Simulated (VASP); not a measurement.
Set up this calculation in VASP 6.6.1, as the native input.

| Quantity | Value |
| --- | --- |
| Task | single point |
| Functional | r2SCAN |
| Dispersion | D3(BJ) |
| Potentials or basis | VASP PAW PBE potentials, release 64 (W_sv, C, H) |
| Cutoff | 520 eV |
| k mesh | 3 × 3 × 1 |
| Occupations | fermi-dirac, width 0.15 eV |
| Spin | no spin polarisation |
| Dipole correction | no |
| Further INCAR settings | LREAL = Auto; ALGO = Normal; EDIFF = 1e-07; NBANDS = 86 |

HW8C8, a slab with vacuum:

```
W C H
1.0
     5.80340    0.00000    0.00000
    -2.90170    5.02589    0.00000
     0.00000    0.00000   15.25085
W C H
8 8 1
Direct
  0.00000 0.00000 0.06557
  0.99283 0.95957 0.25571
  0.00000 0.49999 0.06557
  0.00358 0.48960 0.25818
  0.50000 0.00000 0.06557
  0.50873 0.98943 0.26055
  0.49999 0.49999 0.06557
  0.48666 0.49661 0.24691
  0.30592 0.14803 0.15805
  0.31097 0.14123 0.33211
  0.35024 0.71450 0.15283
  0.31340 0.64313 0.33640
  0.85968 0.19674 0.14443
  0.80532 0.15116 0.32339
  0.82006 0.65019 0.16467
  0.80373 0.64406 0.33533
  0.76293 0.63390 0.40430
```

One way to write it, as run:

POSCAR

```
HW8C8
1.0
    5.8034000000      0.0000000000      0.0000000000
   -2.9017000000      5.0258920000      0.0000000000
    0.0000000000      0.0000000000     15.2508500000
W C H
8 8 1
Direct
    0.0000000000      0.0000000000      0.0655701158
   -0.0071712394     -0.0404306340      0.2557103375
    0.0000040393      0.4999908474      0.0655701158
    0.0035816519      0.4896046314      0.2581823308
    0.5000000000      0.0000000000      0.0655701158
    0.5087263848     -0.0105652887      0.2605494120
    0.4999868081      0.4999908474      0.0655701158
    0.4866644532      0.4966083633      0.2469108279
    0.3059152541      0.1480334237      0.1580502070
    0.3109734306      0.1412286615      0.3321126363
    0.3502368863      0.7145000330      0.1528308258
    0.3133971829      0.6431296176      0.3364009219
    0.8596829318      0.1967411954      0.1444312940
    0.8053232561      0.1511572473      0.3233918109
    0.8200649869      0.6501930404      0.1646727887
    0.8037327700      0.6440647750      0.3353255720
    0.7629286556      0.6338974256      0.4042987768
```

INCAR.step1

```
SYSTEM = HW8C8
  PREC = Accurate
  ENCUT = 520
  ISMEAR = -1
  SIGMA = 0.15
  LREAL = Auto
  LASPH = .TRUE.
  NELM = 60
  NBANDS = 86
  GGA = PE
  ALGO = Normal
  EDIFF = 1E-4
  LWAVE = .TRUE.
  LCHARG = .FALSE.
```

INCAR.step2

```
SYSTEM = HW8C8
  PREC = Accurate
  ENCUT = 520
  EDIFF = 1E-7
  ISMEAR = -1
  SIGMA = 0.15
  LREAL = Auto
  LASPH = .TRUE.
  NELM = 60
  ALGO = Normal
  ISIF = 2
  LWAVE = .FALSE.
  LCHARG = .FALSE.
  METAGGA = R2SCAN
  LMIXTAU = .TRUE.
  IVDW = 12
  NBANDS = 86
  VDW_S6 = 1.0
  VDW_S8 = 0.78981345
  VDW_A1 = 0.49484001
  VDW_A2 = 5.73083694
  ISTART = 1
```

KPOINTS

```
regular mesh
0
G
  3 3 1
  0 0 0
```

Potentials or basis: VASP PAW PBE potentials, release 64 (W_sv, C, H).

The run is started by

```sh
$ cat potpaw_PBE.64/W_sv/POTCAR potpaw_PBE.64/C/POTCAR potpaw_PBE.64/H/POTCAR > POTCAR
$ cp INCAR.step1 INCAR
$ mpirun -np 1 vasp_std > vasp.out
$ cp INCAR.step2 INCAR
$ mpirun -np 1 vasp_std > vasp.out
```

Results of the run:

The largest force is 5.987 eV/Å and the band gap on the k mesh is zero (an odd number of electrons rules out a gap without spin polarisation). The dispersion energy per atom is -0.115 eV.

Caveat: the k points lie up to 0.42 Å⁻¹ apart, too coarse for converged energies and pressures of a metal; the atoms stand as in a frame of molecular dynamics; there is no dipole correction, which matters where the two faces differ; the PAW data sets were made with another functional, which shifts forces and pressure a little; spin-orbit coupling is left out, which moves the levels of the heavy elements; an odd number of electrons without spin polarisation forces a metal; a magnetic or distorted state may lie lower.

Run time: 65 min on 1 thread of Oxide Virtual Turin-like Processor, on a shared host, peak memory 0.7 GiB.
